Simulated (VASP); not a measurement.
# NdAgO4 (P4/mmm) in VASP: a series of runs, part 2 of 2

VASP 6.6.1. Earlier steps stand in the parts before.

### Step 3. Relaxation of cell and atoms, PBE

This run uses another cell than the first one, of 12.15 Å³/atom.

INCAR

```
  ALGO = Normal
  EDIFF = 1E-7
  EDIFFG = -0.04
  ENCUT = 600
  GGA = PE
  IBRION = 2
  ISIF = 3
  ISMEAR = 0
  LASPH = T
  LCHARG = F
  LREAL = F
  LWAVE = F
  NELM = 80
  NSW = 90
  PREC = Accurate
  SIGMA = 0.1
```

KPOINTS

```
k-points
0
Gamma
  6 6 4
```

POSCAR

```
NdAgO4
1.0
    3.7033918900      0.0000000000      0.0000000000
    0.0000000000      3.7033918900      0.0000000000
    0.0000000000      0.0000000000      5.3151938900
Nd Ag O
1 1 4
Direct
    0.0000000000      0.0000000000      0.0000000000
    0.5000000000      0.5000000000      0.5000000000
    0.5000000000      0.0000000000      0.7338745000
    0.0000000000      0.5000000000      0.2661255000
    0.5000000000      0.0000000000      0.2661255000
    0.0000000000      0.5000000000      0.7338745000
```

Potentials or basis: VASP PAW PBE potentials, release 64 (Nd, Ag, O).

Command:

```console
$ cat potpaw_PBE.64/Nd/POTCAR potpaw_PBE.64/Ag/POTCAR potpaw_PBE.64/O/POTCAR > POTCAR
$ mpirun -np 1 vasp_std > vasp.out
```

OUTCAR:

```text
EDIFF = 1E-7
   EDIFFG = -0.04
   ENCUT = 600
   GGA = PE
   IBRION = 2
   ISIF = 3
   ISMEAR = 0
   LASPH = T
   LREAL = F
   NELM = 80
   NSW = 90
   PREC = Accurate

 ion  position               nearest neighbor table
   1  0.000  0.000  0.000-   3 2.33   4 2.33   5 2.33   6 2.33   4 2.33   6 2.33   3 2.33   5 2.33

   2  0.500  0.500  0.500-   3 2.23   4 2.23   5 2.23   6 2.23   3 2.23   5 2.23   4 2.23   6 2.23

   3  0.500  0.000  0.734-   2 2.23   2 2.23   1 2.33   1 2.33
   4  0.000  0.500  0.266-   2 2.23   2 2.23   1 2.33   1 2.33
   5  0.500  0.000  0.266-   2 2.23   2 2.23   1 2.33   1 2.33
   6  0.000  0.500  0.734-   2 2.23   2 2.23   1 2.33   1 2.33

  LATTYP: Found a simple tetragonal cell.
 ALAT       =     3.7033918900
 C/A-ratio  =     1.4352231813

  Lattice vectors:

 A1 = (   3.7033918900,   0.0000000000,   0.0000000000)
 A2 = (   0.0000000000,   3.7033918900,   0.0000000000)
 A3 = (   0.0000000000,   0.0000000000,   5.3151938900)

Analysis of symmetry for initial positions (statically):
=====================================================================
 Subroutine PRICEL returns:
[... 187 lines left out ...]
  --------------------------------------------------------------------------------------
  -------------------------------------------------------------------------------------
  Total        2.1903077      2.1903077     -1.1273095      0.0000000      0.0000000      0.0000000
  in kB       48.1390219     48.1390219    -24.7762333      0.0000000      0.0000000      0.0000000
  external PRESSURE =      23.8339369 kB  Pullay stress =       0.0000000 kB
[... 267 lines left out ...]
--------------------------------------- Ionic step        8  -------------------------------------------

 number of electron      49.0000010 magnetization

 Free energy of the ion-electron system (eV)
  ---------------------------------------------------
  ext. energy  EPLUGINS =         0.00000000
  ---------------------------------------------------
  free energy    TOTEN  =       -35.74589201 eV

  energy without entropy =      -35.72531820  energy(sigma->0) =      -35.73560511

 E-fermi :   3.7845     XC(G=0): -11.2502

 val. band max:        3.7525264087   @ k =   0.1667   0.0000   0.0000
 cond. band min:       3.8014814682   @ k =   0.3333   0.3333   0.0000
 fundamental gap:      0.0489550595
 Fermi energy:         3.7845467740

 k-point     1 :       0.0000    0.0000    0.0000
  band No.  band energies     occupation
      1     -31.8646      2.00000
      2     -15.4517      2.00000
      3     -13.8884      2.00000
      4     -13.0915      2.00000
      5     -12.9258      2.00000
      6     -12.9258      2.00000
[... 757 lines left out ...]
     28       4.1640      0.00000
     29       4.2616      0.00000

 [... further k-points ...]

------------------------ aborting loop because EDIFF is reached ----------------------------------------

  FORCE on cell =-STRESS in cart. coord.  units (eV):
  Direction    XX          YY          ZZ          XY          YZ          ZX
  --------------------------------------------------------------------------------------
  -------------------------------------------------------------------------------------
  Total        0.0325519      0.0325519      0.0494537      0.0000000      0.0000000      0.0000000
  in kB        0.6945298      0.6945298      1.0551456      0.0000000      0.0000000      0.0000000
  external PRESSURE =       0.8147351 kB  Pullay stress =       0.0000000 kB
[... 21 lines left out ...]
  FREE ENERGIE OF THE ION-ELECTRON SYSTEM (eV)
  ---------------------------------------------------
  free  energy   TOTEN  =       -35.7458920121 eV

  energy  without entropy=      -35.7253182006  energy(sigma->0) =      -35.73560511

 reached required accuracy - stopping structural energy minimisation
```

CONTCAR:

```text
NdAgO4
   1.00000000000000
     3.7526888604735484   -0.0000000000000000    0.0000000000000000
     0.0000000000000000    3.7526888604735484   -0.0000000000000000
    -0.0000000000000000    0.0000000000000000    5.3322622596219400
  Nd              Ag              O
     1     1     4
Direct
     0.0000000000000000    0.0000000000000000    0.0000000000000000
     0.5000000000000000    0.5000000000000000    0.5000000000000000
     0.5000000000000000    0.0000000000000000    0.7616632229908847
     0.0000000000000000    0.5000000000000000    0.2383367770091152
     0.5000000000000000    0.0000000000000000    0.2383367770091152
     0.0000000000000000    0.5000000000000000    0.7616632229908847

  0.00000000E+00  0.00000000E+00  0.00000000E+00
  0.00000000E+00  0.00000000E+00  0.00000000E+00
  0.00000000E+00  0.00000000E+00  0.00000000E+00
  0.00000000E+00  0.00000000E+00  0.00000000E+00
  0.00000000E+00  0.00000000E+00  0.00000000E+00
  0.00000000E+00  0.00000000E+00  0.00000000E+00
```

It took 52 min on 1 thread of Oxide Virtual Turin-like, shared host; peak memory 0.23 GiB.

What came out:

* Free energy: -35.7459 eV
* Relaxed volume: 12.52 Å³/atom
* Relaxed cell: a = 3.753 Å, b = 3.753 Å, c = 5.332 Å, α = 90.00°, β = 90.00°, γ = 90.00°
* Space group after relaxing (to 0.1 Å): P4/mmm (No. 123)
* Energy gained by relaxing: 83.4 meV/atom
* Ionic steps: 8
* Pressure after relaxing: 0.1 GPa
* Largest force after relaxing: 0.021 eV/Å
* Band gap on the k mesh: zero (an odd number of electrons rules out a gap without spin polarisation)

Forces on the atoms (eV/Å):
```
Nd   0.000  0.000  0.000
Ag   0.000  0.000  0.000
O    0.000  0.000  0.021
O    0.000  0.000 -0.021
O    0.000  0.000 -0.021
O    0.000  0.000  0.021
```

Step by step:
| step | energy change (eV) | largest force (eV/Å) | pressure (GPa) | volume (Å³) |
| --- | --- | --- | --- | --- |
| 1 | 0.0000 | 1.6040 | 2.38 | 72.90 |
| 2 | -0.3976 | 0.7338 | -1.00 | 74.80 |
| 3 | -0.4653 | 0.1608 | -2.22 | 76.07 |
| 4 | -0.4655 | 0.1890 | -2.18 | 76.01 |
| 5 | -0.4855 | 0.0661 | 2.04 | 74.08 |
| 6 | -0.4877 | 0.0053 | 1.05 | 74.52 |
| 7 | -0.4988 | 0.0118 | 0.27 | 74.91 |
| 8 | -0.5003 | 0.0209 | 0.08 | 75.09 |

Final structure:
```
Nd Ag O
1.0
     3.75269    0.00000    0.00000
     0.00000    3.75269    0.00000
     0.00000    0.00000    5.33226
Nd Ag O
1 1 4
Direct
  0.00000 0.00000 0.00000
  0.50000 0.50000 0.50000
  0.50000 0.00000 0.76166
  0.00000 0.50000 0.23834
  0.50000 0.00000 0.23834
  0.00000 0.50000 0.76166
```

Caveat: spin-orbit coupling is left out, which moves the levels of the heavy elements; an odd number of electrons without spin polarisation forces a metal; a magnetic or distorted state may lie lower; the run has no spin polarisation; semilocal functionals describe open f shells poorly, which spoils levels, moments and volumes. With open d or f shells a metallic result of PBE can be an artefact of self-interaction; +U or a hybrid may open a gap.

### Step 4. Single point, PBE, collinear spin

This run uses another cell than the first one, of 12.15 Å³/atom.

INCAR

```
SYSTEM = NdAgO4
PREC     = Accurate       ! precision mode
ENCUT    = 520            ! plane-wave cutoff, eV
EDIFF    = 1E-7           ! SCF threshold, eV
ISMEAR   = 0              ! smearing method
SIGMA    = 0.1            ! smearing width, eV
LREAL    = .False.        ! projectors in reciprocal space
LASPH    = .True.         ! aspherical terms in the spheres
NELM     = 150            ! most SCF steps
ALGO     = Normal         ! electronic algorithm
ISIF     = 2              ! what is computed and relaxed
LWAVE    = .False.        ! write WAVECAR
LCHARG   = .True.         ! write CHGCAR
ISPIN    = 2              ! spin polarisation
MAGMOM   = 0 1 0 0 0 0    ! initial moments
LORBIT   = 11             ! projections on sites
LMAXMIX  = 6              ! l up to which the mixer works
GGA      = PE             ! functional
LELF     = .True.         ! ELF
LVHAR    = .True.       
NBANDS   = 38             ! bands
```

KPOINTS

```
Automatic mesh
0
Gamma
  6 6 4
  0 0 0
```

POSCAR is that of step 3.

Command:

```console
$ cat potpaw_PBE.64/Nd/POTCAR potpaw_PBE.64/Ag/POTCAR potpaw_PBE.64/O/POTCAR > POTCAR
$ mpirun -np 1 vasp_std > vasp.out
```

Wall time 35 min (1 thread of Oxide Virtual Turin-like, shared host); peak memory 0.27 GiB.

The run converged. Its results:

```
Free energy                                           : -35.2425 eV
Pressure                                              : 2.7 GPa
Largest force                                         : 1.551 eV/Å
Net moment                                            : 0.16 μB per cell
Site moments                                          : Nd +0.01; Ag +0.03; O +0.03 μB
Valence electrons inside the program's atomic spheres : Nd 10.80; Ag 9.65; O 4.90
```

Forces on the atoms (eV/Å):
```
Nd   0.000  0.000  0.000
Ag   0.000  0.000  0.000
O    0.000  0.000  1.551
O    0.000  0.000 -1.551
O    0.000  0.000 -1.551
O    0.000  0.000  1.551
```

Stress tensor (GPa, compression positive):
```
 5.00  0.00  0.00
 0.00  5.00  0.00
 0.00  0.00 -1.96
```

Levels at points of the mesh, in eV from the Fermi level:
Spin up:
```
           k point  band 22  band 23  band 24  band 25  band 26  band 27
(0.00, 0.00, 0.00)    -1.21    -0.88     0.05     0.21     0.21     0.65
(0.50, 0.00, 0.00)    -1.26    -0.52    -0.25    -0.24     0.10     0.14
(0.50, 0.50, 0.00)    -0.51    -0.36    -0.36     0.02     0.02     0.23
(0.00, 0.00, 0.50)    -1.30    -0.41    -0.23    -0.23     0.06     0.53
(0.50, 0.00, 0.50)    -1.39    -1.37    -0.25    -0.01     0.02     0.13
(0.50, 0.50, 0.50)    -0.70    -0.70    -0.62     0.07     0.07     0.19
```
Spin down:
```csv
k point,band 22,band 23,band 24,band 25,band 26,band 27,band 28,band 29
"(0.00, 0.00, 0.00)",-1.19,-0.83,0.17,0.33,0.33,0.52,0.69,0.69
"(0.50, 0.00, 0.00)",-1.18,-0.65,-0.18,-0.15,0.21,0.21,0.30,0.37
"(0.50, 0.50, 0.00)",-0.46,-0.29,-0.29,-0.10,0.21,0.21,0.28,0.28
"(0.00, 0.00, 0.50)",-1.26,-0.42,-0.18,-0.18,0.14,0.17,0.72,0.72
"(0.50, 0.00, 0.50)",-1.32,-1.31,-0.20,0.03,0.07,0.16,0.21,0.34
"(0.50, 0.50, 0.50)",-0.62,-0.62,-0.57,-0.11,0.21,0.21,0.30,0.59
```

Caveat: the magnetic or orbital state may not be the lowest; the stress differs along the axes, from -2 to 5 GPa; the moments typed at the start vanished in this run; spin-orbit coupling is left out, which moves the levels of the heavy elements; semilocal functionals describe open f shells poorly, which spoils levels, moments and volumes; forces of over 1 eV/Å act on the atoms, so gaps and moduli don't describe the material at rest. With open d or f shells a metallic result of PBE can be an artefact of self-interaction; +U or a hybrid may open a gap.

### Step 5. Summary

```tsv
task	spin	cell	k mesh	cutoff (eV)	gap on the mesh (eV)	pressure (GPa)	moment (μB)	largest force (eV/Å)
single point	collinear	a = 3.874, b = 3.874, c = 5.377 Å, 6 atoms, atomic positions A	4 × 4 × 4	520	none	-10.0	0.55	1.54
relaxation of cell and atoms	off	relaxed from a = 3.703, b = 3.703, c = 5.315 Å, 6 atoms, atomic positions B	6 × 6 × 4	600	none	0.1	-	0.02
single point	collinear	a = 3.703, b = 3.703, c = 5.315 Å, 6 atoms, atomic positions B	6 × 6 × 4	520	none	2.7	0.16	1.55
```

Alike in all rows: level PBE; potentials or basis VASP PAW PBE potentials, release 64 (Nd, Ag, O); smearing gaussian 0.1 eV.

Caveats: some runs use coarse meshes; spin-orbit coupling is left out, which moves the levels of the heavy elements; semilocal functionals describe open f shells poorly, which spoils levels, moments and volumes; the magnetic or orbital state may not be the lowest (at least some runs); forces of over 1 eV/Å act on the atoms, so gaps and moduli don't describe the material at rest (at least some runs); an odd number of electrons without spin polarisation forces a metal (at least some runs); a magnetic or distorted state may lie lower (at least some runs); the stress differs along the axes, from -2 to 5 GPa (at least some runs).

Absolute energies hang on the potentials; compare differences alone.

The gap in the log of VASP goes by the Fermi energy; the results here count the filled bands.